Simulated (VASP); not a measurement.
CdTe:

```
Cd Te
1.0
     0.00000    3.25000    3.25000
     3.25000    0.00000    3.25000
     3.25000    3.25000    0.00000
Cd Te
1 1
Direct
  0.00000 0.00000 0.00000
  0.25000 0.25000 0.25000
```

| Quantity | Value |
| --- | --- |
| Program | VASP 6.6.1 |
| Task | relaxation of cell and atoms |
| Functional | LDA |
| Potentials or basis | VASP PAW LDA potentials, release 64 (Cd, Te) |
| Cutoff | 500 eV |
| k mesh | 10 × 10 × 10 |
| Occupations | gaussian, width 0.02 eV |
| Spin | no spin polarisation |

At the start: pressure -1.6 GPa; volume 34.33 Å³/atom.

**Question.** How do energy, volume and symmetry change on relaxing?

**Answer.** Over 3 steps the energy falls by 6.2 meV/atom and the volume is 33.10 Å³/atom (-3.6 %); space group F-43m (No. 216, to 0.1 Å) before and after.

Step by step:
```csv
step,energy change (eV),largest force (eV/Å),pressure (GPa),volume (Å³)
1,0.0000,0.0000,-1.55,68.66
2,-0.0110,0.0000,0.56,65.41
3,-0.0123,0.0000,0.00,66.19
```

Final structure:
```xyz
2
Lattice="0.0000 3.2106 3.2106 3.2106 0.0000 3.2106 3.2106 3.2106 0.0000" Properties=species:S:1:pos:R:3 pbc="T T T"
Cd    0.0000    0.0000    0.0000
Te    1.6053    1.6053    1.6053
```

Timing: the LDA cell relaxation behind this (2 atoms in its input) took 96 s of wall time on one MPI rank of Intel Xeon (Emerald Rapids). The command was `mpirun -np 1 vasp_std > vasp.out`. The host was shared with other jobs.
